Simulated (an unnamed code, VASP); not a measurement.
# One calculation of Ag2ClF, two programs

Contents of INCAR:

```
PREC = Accurate ; ENCUT = 600
EDIFF = 1E-7 ; ISMEAR = 0
SIGMA = 0.1 ; LREAL = False
LASPH = True ; NELM = 100
ALGO = Normal ; ISIF = 3
LWAVE = False ; LCHARG = False
GGA = PE ; IVDW = 12
IBRION = 2 ; NSW = 100
EDIFFG = -0.05
```

The input KPOINTS:

```
regular mesh
0
Gamma
  6 6 6
```

The input POSCAR:

```
Ag2ClF
1.0
    1.8789512264      1.0848129963      6.1366290082
   -1.8789512264      1.0848129963      6.1366290082
    0.0000000000     -2.1696259927      6.1366290082
Ag Cl F
2 1 1
Direct
    0.2500000000      0.2500000000      0.2500000000
    0.7500000000      0.7500000000      0.7500000000
    0.5000000000      0.5000000000      0.5000000000
    0.0000000000      0.0000000000      0.0000000000
```

Input for the unnamed code:

```yaml
crystal:
  lattice:
    - [1.8789512264, 1.0848129963, 6.1366290082]
    - [-1.8789512264, 1.0848129963, 6.1366290082]
    - [0.0, -2.1696259927, 6.1366290082]
  atoms:
    - { symbol: Ag, position: [0.25, 0.25, 0.25] }
    - { symbol: Ag, position: [0.75, 0.75, 0.75] }
    - { symbol: Cl, position: [0.5, 0.5, 0.5] }
    - { symbol: F, position: [0.0, 0.0, 0.0] }
basis:
  ecutwfc: 420
kpoints:
  mp_grid: { grid: [6, 6, 6] }
hamiltonian:
  xc: pbe
  dispersion: d3bj
scf:
  occupations: { method: gaussian, width: 0.1 }
output:
  forces: true
  stress: true
  eigenvalues: true
relax:
  adjacent_minimum: "off"
  f_tol: 0.05
  max_steps: 80
  cell: { stress_tol: 0.5 }
```

Alike in both runs: task relaxation of cell and atoms; functional PBE; dispersion D3(BJ); k mesh 6 × 6 × 6; occupations gaussian, width 0.1 eV; no spin polarisation.

|  | VASP | unnamed code |
| --- | --- | --- |
| version | VASP 6.6.1 | unnamed code |
| potentials or method | VASP PAW PBE potentials, release 64 (Ag, Cl, F) | scalar-relativistic, plane waves, PAW |
| plane-wave cutoff (eV) | 600 | 420 |
| valence electrons in the cell | 36 | 52 |

```csv
,VASP,unnamed code,unnamed code less VASP
"gap on the k mesh at the Fermi level, each at its own relaxed structure (eV)",none,none,-
relaxed volume (Å³/atom),17.21,17.46,+0.248
relaxed length of the cell vector where the two differ most in proportion (Å),5.627,5.795,+0.1674
```

A gap of «none» marks a metal or a gap that the smearing closes. VASP's potentials hold 36 valence electrons a cell and the unnamed code's 52, so a difference there can come from the potentials and not from the codes.
